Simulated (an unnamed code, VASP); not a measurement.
Two plane-wave programs on HfGe

```
Hf Ge
1.0
     3.50084    0.00000    0.00000
     0.00000    3.50084    0.00000
     0.00000    0.00000    3.50084
Hf Ge
1 1
Direct
  0.00000 0.00000 0.00000
  0.50000 0.50000 0.50000
```

Alike in both runs: task relaxation of cell and atoms; functional PBEsol; k mesh 8 × 8 × 8; occupations fermi-dirac, width 0.05 eV; no spin polarisation.

|  | VASP | unnamed code |
| --- | --- | --- |
| version | VASP 6.6.1 | unnamed code |
| potentials or method | VASP PAW PBE potentials, release 64 (Hf_pv, Ge_d) | unnamed-code PAW |
| plane-wave cutoff (eV) | 600 | 420 |
| valence electrons in the cell | 24 | 40 |

VASP gave:

```
gap on the k mesh at the Fermi level, each at its own relaxed structure (eV) : none
relaxed volume (Å³/atom)                                                     : 18.03
relaxed cell length with the largest relative difference (Å)                 : 3.304
```

Task: Which values does the unnamed code return?

Result: gap on the k mesh at the Fermi level, each at its own relaxed structure (eV): none; relaxed volume (Å³/atom): 18.08; relaxed cell length with the largest relative difference (Å): 3.307.

VASP's potentials were made for PBE, not for PBEsol. A gap of «none» marks a metal or a gap that the smearing closes. VASP's potentials hold 24 valence electrons a cell and the unnamed code's 40, so a difference there can come from the potentials and not from the codes.

Spin-orbit coupling is off throughout. Noted on VASP's run: the volume moved by over 15 %. Noted on the unnamed code's run: the volume moved by over 15 %; the plane-wave basis is chosen anew once the cell has moved, so the energies of steps on either side of that aren't comparable.

How long it took:

|  | VASP | unnamed code |
| --- | --- | --- |
| wall time | not given | 6.7 s |
| run on | 1 core | 2 threads |
| processor | AMD EPYC 9R45 (Zen 5) | Arm Neoverse V1 |
| launch command | `mpirun -np 1 vasp_std > vasp.out` | `dft run input.yaml --threads 2 --pin off --max-ram 5632MiB --backend cpu --events-out ev --progress --plain --runs-dir out` |

Each time is that of a single run on a shared host, so it is rough. The unnamed code's time covers its whole relaxation, of 5 steps. The unnamed code was a development build.
